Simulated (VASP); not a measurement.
# BiS7 (I4/mmm) in VASP: single point with PBE

Aim: the single point of BiS7 with PBE.

Everything below comes from runs of VASP 6.6.1. Logs are shortened: lines on timing, memory, paths and dates and some standing lists are left out, and cuts for length are marked.

## Step 1: The cell of the first run

It takes space group I4/mmm (No. 139, tetragonal). Conventional cell: a = 9.402 Å, b = 9.402 Å, c = 5.578 Å, α = 90.00°, β = 90.00°, γ = 90.00°. Bi (site symmetry 4/mmm) has 6 S at 2.79 to 2.85 Å within 3.7 Å. S (site symmetry m2m) has 2 S at 2.32 Å and 1 Bi at 2.85 Å within 3.1 Å. Within 3.7 Å of S (site symmetry 4/mmm) lie 2 Bi at 2.79 Å. Within 3.1 Å of S (site symmetry -4m2) lie 6 S at 2.32 to 2.79 Å.

The cell was generated, and may not be a known phase.

## Step 2: Single point, PBE

The input, INCAR:

```
SYSTEM = BiS7
PREC = Accurate
ENCUT = 500
EDIFF = 1E-6
ISMEAR = 0
SIGMA = 0.2
LREAL = .False.
LASPH = .True.
NELM = 120
ALGO = Normal
ISIF = 2
LWAVE = .False.
LCHARG = .False.
GGA = PE
NBANDS = 38
GGA_COMPAT = .False.
```

The input, KPOINTS:

```
Automatic mesh
0
Gamma
  4 4 4
  0 0 0
```

The input, POSCAR:

```
BiS7
1.0
   -4.7008448504      4.7008448504      2.7889112238
    4.7008448504     -4.7008448504      2.7889112238
    4.7008448504      4.7008448504     -2.7889112238
Bi S
1 7
Direct
    0.5000000000      0.5000000000      0.0000000000
    0.5000000000      0.8033749252      0.3033749252
    0.5000000000      0.1966250748      0.6966250748
    0.8033749252      0.5000000000      0.3033749252
    0.1966250748      0.5000000000      0.6966250748
    0.0000000000      0.0000000000      0.0000000000
    0.7500000000      0.2500000000      0.5000000000
    0.2500000000      0.7500000000      0.5000000000
```

Potentials or basis: VASP PAW PBE potentials, release 64 (Bi_d, S).

The run is started by

```
> cat potpaw_PBE.64/Bi_d/POTCAR potpaw_PBE.64/S/POTCAR > POTCAR
> mpirun -np 1 vasp_std > vasp.out
```

OUTCAR:

```text
SYSTEM = BiS7
   PREC = Accurate
   ENCUT = 500
   EDIFF = 1E-6
   ISMEAR = 0
   LREAL = .False.
   LASPH = .True.
   NELM = 120
   ISIF = 2
   GGA = PE

 ion  position               nearest neighbor table
   1  0.500  0.500  0.000-   6 2.79   6 2.79   4 2.85   5 2.85   2 2.85   3 2.85
   2  0.500  0.803  0.303-   7 2.32   8 2.32   1 2.85
   3  0.500  0.197  0.697-   7 2.32   8 2.32   1 2.85
   4  0.803  0.500  0.303-   7 2.32   8 2.32   1 2.85
   5  0.197  0.500  0.697-   7 2.32   8 2.32   1 2.85
   6  0.000  0.000  0.000-   1 2.79   1 2.79
   7  0.750  0.250  0.500-   2 2.32   3 2.32   4 2.32   5 2.32   8 2.79   8 2.79
   8  0.250  0.750  0.500-   2 2.32   3 2.32   4 2.32   5 2.32   7 2.79   7 2.79

  LATTYP: Found a body centered tetragonal cell.
 ALAT       =     9.4016897008
 C/A-ratio  =     0.5932787217

  Lattice vectors:

 A1 = (  -4.7008448504,   4.7008448504,   2.7889112238)
 A2 = (   4.7008448504,  -4.7008448504,   2.7889112238)
 A3 = (   4.7008448504,   4.7008448504,  -2.7889112238)

Analysis of symmetry for initial positions (statically):
=====================================================================
 Subroutine PRICEL returns:
 Original cell was already a primitive cell.

 Routine SETGRP: Setting up the symmetry group for a
 body centered tetragonal supercell.

 Subroutine GETGRP returns: Found 16 space group operations
 (whereof 16 operations were pure point group operations)
 out of a pool of 16 trial point group operations.

The static configuration has the point symmetry D_4h.

Analysis of symmetry for dynamics (positions and initial velocities):
=====================================================================
 Subroutine PRICEL returns:
 Original cell was already a primitive cell.

 Routine SETGRP: Setting up the symmetry group for a
 body centered tetragonal supercell.

 Subroutine GETGRP returns: Found 16 space group operations
 (whereof 16 operations were pure point group operations)
 out of a pool of 16 trial point group operations.

The dynamic configuration has the point symmetry D_4h.

 Subroutine INISYM returns: Found 16 space group operations
 (whereof 16 operations are pure point group operations),
 and found     1 'primitive' translations

----------------------------------------------------------------------------------------

                                     Primitive cell

  volume of cell :     246.5168

  direct lattice vectors                    reciprocal lattice vectors
    -4.700844850  4.700844850  2.788911224     0.000000000  0.106363859  0.179281433
     4.700844850 -4.700844850  2.788911224     0.106363859  0.000000000  0.179281433
     4.700844850  4.700844850 -2.788911224     0.106363859  0.106363859  0.000000000

  length of vectors
     7.209293338  7.209293338  7.209293338     0.208458875  0.208458875  0.150421212

  position of ions in fractional coordinates (direct lattice)
     0.500000000  0.500000000  0.000000000
     0.500000000  0.803374925  0.303374925
     0.500000000  0.196625075  0.696625075
     0.803374925  0.500000000  0.303374925
     0.196625075  0.500000000  0.696625075
     0.000000000  0.000000000  0.000000000
     0.750000000  0.250000000  0.500000000
     0.250000000  0.750000000  0.500000000

  ion indices of the primitive-cell ions
   primitive index   ion index
                 1           1
                 2           2
                 3           3
                 4           4
                 5           5
                 6           6
                 7           7
                 8           8

----------------------------------------------------------------------------------------

 KPOINTS: Automatic mesh

Automatic generation of k-mesh.
 Grid dimensions read from file:
 generate k-points for:    4    4    4

 Generating k-lattice:

  Cartesian coordinates                     Fractional coordinates (reciprocal lattice)
     0.000000000  0.026590965  0.044820358     0.250000000  0.000000000  0.000000000
     0.026590965  0.000000000  0.044820358     0.000000000  0.250000000  0.000000000
     0.026590965  0.026590965  0.000000000     0.000000000  0.000000000  0.250000000

  Length of vectors
     0.052114719  0.052114719  0.037605303

  Shift w.r.t. Gamma in fractional coordinates (k-lattice)
     0.000000000  0.000000000  0.000000000

 Subroutine IBZKPT returns following result:
 ===========================================

 Found     13 irreducible k-points:

 Following reciprocal coordinates:
            Coordinates               Weight
  0.000000  0.000000  0.000000      1.000000
  0.250000  0.000000  0.000000      8.000000
  0.500000  0.000000  0.000000      4.000000
  0.250000  0.250000  0.000000      8.000000
  0.500000  0.250000 -0.000000     16.000000
 -0.250000  0.250000  0.000000      4.000000
  0.500000  0.500000  0.000000      2.000000
  0.250000  0.250000  0.250000      2.000000
 -0.250000  0.250000  0.250000      4.000000
  0.500000  0.500000  0.250000      4.000000
 -0.250000  0.500000  0.250000      8.000000
 -0.250000 -0.250000  0.250000      2.000000
  0.500000  0.500000  0.500000      1.000000
   k-points           NKPTS =     13   k-points in BZ     NKDIM =     13   number of bands    NBANDS=     38
   number of dos      NEDOS =    301   number of ions     NIONS =      8
   total plane-waves  NPLWV = 157464
   dimension x,y,z NGX =    54 NGY =   54 NGZ =   54
   dimension x,y,z NGXF=   108 NGYF=  108 NGZF=  108
   ions per type =               1   7
   NGX,Y,Z   is equivalent  to a cutoff of  12.45, 12.45, 12.45 a.u.
   NGXF,Y,Z  is equivalent  to a cutoff of  24.90, 24.90, 24.90 a.u.
 SYSTEM =  BiS7
   PREC   = accura    normal or accurate (medium, high low for compatibility)
   ISTART =      0    job   : 0-new  1-cont  2-samecut
   ICHARG =      2    charge: 1-file 2-atom 10-const
   ISPIN  =      1    spin polarized calculation?
   LNONCOLLINEAR =      F non collinear calculations
   LSORBIT =      F    spin-orbit coupling
   LASPH  =      T    aspherical Exc in radial PAW
   ENCUT  =  500.0 eV  36.75 Ry    6.06 a.u.  13.14 13.14 13.14*2*pi/ulx,y,z
   NELM   =    120;   NELMIN=  2; NELMDL= -5     # of ELM steps
   EDIFF  = 0.1E-05   stopping-criterion for ELM
   LREAL  =      F    real-space projection
   EDIFFG = 0.1E-04   stopping-criterion for IOM
   NSW    =      0    number of steps for IOM
   IBRION =     -1    ionic relax: 0-MD 1-quasi-New 2-CG
   NFREE  =      0    steps in history (QN), initial steepest desc. (CG)
   ISIF   =      2    stress and relaxation
   ISYM   =      2    0-nonsym 1-usesym 2-fastsym
   POTIM  = 0.5000    time-step for ionic-motion
   TEBEG  =    0.0;   TEEND  =   0.0 temperature during run
   PSTRESS=    0.0 pullay stress
   NELECT =      57.0000    total number of electrons
   NUPDOWN=      -1.0000    fix difference up-down
   EMIN   =  10.00;   EMAX   =-10.00  energy-range for DOS
   EFERMI =   0.00;   METHOD = LEGACY
   ISMEAR =     0;   SIGMA  =   0.20  broadening in eV -4-tet -1-fermi 0-gaus
   EFERMI_NEDOS =   21; number of points for ismear=-14 and -15
   IALGO  =     38    algorithm
   IMIX   =      4    mixing-type and parameters
     AMIX     =   0.40;   BMIX     =  1.00
     AMIX_MAG =   1.60;   BMIX_MAG =  1.00
  volume/ion in A,a.u.               =      30.81       207.95
  Fermi-wavevector in a.u.,A,eV,Ry     =   1.004811  1.898817 13.737050  1.009645
  Thomas-Fermi vector in A             =   2.137450
   LORBIT       =      0    0 simple, 1 ext, 2 COOP (PROOUT), +10 PAW based schemes
   GGA     = PE    functional components
   LHFCALC =     F    Hartree Fock is set to
   AEXX    =    0.0000 exact exchange contribution
   IVDW    =     0    specifies the selected vdW correction
   LEPSILON=     F    determine dielectric tensor
   LRPA    =     F    only Hartree local field effects (RPA)
 non-spin polarized calculation
 Gauss-broadening in eV      SIGMA  =   0.20
  energy-cutoff  :      500.00
  volume of cell :      246.52
 maximum number of plane-waves:      6272
 NGX is ok and might be reduce to    54

 number of electron      57.0000002 magnetization

 Free energy of the ion-electron system (eV)
  ---------------------------------------------------
  ext. energy  EPLUGINS =         0.00000000
  ---------------------------------------------------
  free energy    TOTEN  =       -27.52995264 eV

  energy without entropy =      -27.43268449  energy(sigma->0) =      -27.48131856

 E-fermi :   1.9253     XC(G=0):  -7.7490

 val. band max:        1.9112950598   @ k =  -0.2500  -0.2500   0.2500
 cond. band min:       1.9393032890   @ k =   0.5000   0.0000   0.0000
 fundamental gap:      0.0280082292
 Fermi energy:         1.9252916167

 k-point     1 :       0.0000    0.0000    0.0000
  band No.  band energies     occupation
      1     -21.0239      2.00000
      2     -20.9823      2.00000
      3     -20.9687      2.00000
      4     -20.9442      2.00000
      5     -20.9442      2.00000
      6     -15.1238      2.00000
[... 30 lines left out ...]
     37       6.3321      0.00000
     38       7.8081      0.00000

 k-point     2 :       0.2500    0.0000    0.0000
  band No.  band energies     occupation
      1     -21.0239      2.00000
      2     -20.9823      2.00000
      3     -20.9662      2.00000
      4     -20.9443      2.00000
      5     -20.9443      2.00000
      6     -14.8803      2.00000
[... 30 lines left out ...]
     37       6.0487      0.00000
     38       7.0879      0.00000

 k-point     3 :       0.5000    0.0000    0.0000
  band No.  band energies     occupation
      1     -21.0240      2.00000
      2     -20.9823      2.00000
      3     -20.9637      2.00000
      4     -20.9444      2.00000
      5     -20.9444      2.00000
      6     -14.1651      2.00000
[... 30 lines left out ...]
     37       6.3003      0.00000
     38       8.1866      0.00000

 k-point     4 :       0.2500    0.2500    0.0000
  band No.  band energies     occupation
      1     -21.0240      2.00000
      2     -20.9823      2.00000
      3     -20.9637      2.00000
      4     -20.9444      2.00000
      5     -20.9444      2.00000
      6     -14.1719      2.00000
[... 30 lines left out ...]
     37       5.8150      0.00000
     38       7.9058      0.00000
[... 252 lines left out ...]
      4     -20.9443      2.00000
      5     -20.9443      2.00000
      6     -14.8618      2.00000
[... 30 lines left out ...]
     37       6.1518      0.00000
     38       7.9734      0.00000

 k-point    12 :      -0.2500   -0.2500    0.2500
  band No.  band energies     occupation
      1     -21.0240      2.00000
      2     -20.9823      2.00000
      3     -20.9637      2.00000
      4     -20.9444      2.00000
      5     -20.9444      2.00000
      6     -14.1813      2.00000
[... 30 lines left out ...]
     37       5.1313      0.00000
     38       8.0062      0.00000

 k-point    13 :       0.5000    0.5000    0.5000
  band No.  band energies     occupation
      1     -21.0241      2.00000
      2     -20.9823      2.00000
      3     -20.9687      2.00000
      4     -20.9442      2.00000
      5     -20.9442      2.00000
      6     -15.0993      2.00000
[... 30 lines left out ...]
     37       7.3753      0.00000
     38       7.4123      0.00000

------------------------ aborting loop because EDIFF is reached ----------------------------------------

  FORCE on cell =-STRESS in cart. coord.  units (eV):
  Direction    XX          YY          ZZ          XY          YZ          ZX
  --------------------------------------------------------------------------------------
  -------------------------------------------------------------------------------------
  Total        0.0767629      0.0767629     -0.0910711      0.0000000     -0.0000000      0.0000000
  in kB        0.4989025      0.4989025     -0.5918951      0.0000000     -0.0000000      0.0000000
  external PRESSURE =       0.1353033 kB  Pullay stress =       0.0000000 kB

 VOLUME and BASIS-vectors are now :
 -----------------------------------------------------------------------------
  energy-cutoff  :      500.00
  volume of cell :      246.52
      direct lattice vectors                 reciprocal lattice vectors
    -4.700844850  4.700844850  2.788911224     0.000000000  0.106363859  0.179281433
     4.700844850 -4.700844850  2.788911224     0.106363859  0.000000000  0.179281433
     4.700844850  4.700844850 -2.788911224     0.106363859  0.106363859  0.000000000

 POSITION                                       TOTAL-FORCE (eV/Angst)
 -----------------------------------------------------------------------------------
      0.00000      0.00000      2.78891        -0.000000      0.000000      0.000000
      2.85224      0.00000      2.78891         0.102008      0.000000     -0.000000
      1.84861      4.70084      0.00000        -0.102008     -0.000000      0.000000
      0.00000      2.85224      2.78891         0.000000      0.102008     -0.000000
      4.70084      1.84861      0.00000        -0.000000     -0.102008      0.000000
      0.00000      0.00000      0.00000        -0.000000      0.000000     -0.000000
     -0.00000      4.70084      1.39446        -0.000000      0.000000      0.000000
      4.70084     -0.00000      1.39446        -0.000000     -0.000000     -0.000000
 -----------------------------------------------------------------------------------
    total drift:                                0.000000      0.000000     -0.000000

  FREE ENERGIE OF THE ION-ELECTRON SYSTEM (eV)
  ---------------------------------------------------
  free  energy   TOTEN  =       -27.5299526380 eV

  energy  without entropy=      -27.4326844876  energy(sigma->0) =      -27.48131856
```

It took 2.3 min on 1 thread of Intel Xeon 8481C, shared host; peak memory 0.44 GiB.

Results:

| Quantity | Value |
| --- | --- |
| Free energy | -27.5300 eV |
| Pressure | 0.0 GPa |
| Largest force | 0.102 eV/Å |
| Band gap on the k mesh | zero (an odd number of electrons rules out a gap without spin polarisation) |

Forces in eV/Å, atoms in the order of the input:
```
Bi   0.000  0.000  0.000
S    0.102  0.000  0.000
S   -0.102  0.000  0.000
S    0.000  0.102  0.000
S    0.000 -0.102  0.000
S    0.000  0.000  0.000
S    0.000  0.000  0.000
S    0.000  0.000  0.000
```

Caveat: spin-orbit coupling is left out, which moves the levels of the heavy elements; an odd number of electrons without spin polarisation forces a metal; a magnetic or distorted state may lie lower.

The gap in the log of VASP goes by the Fermi energy; the results here count the filled bands.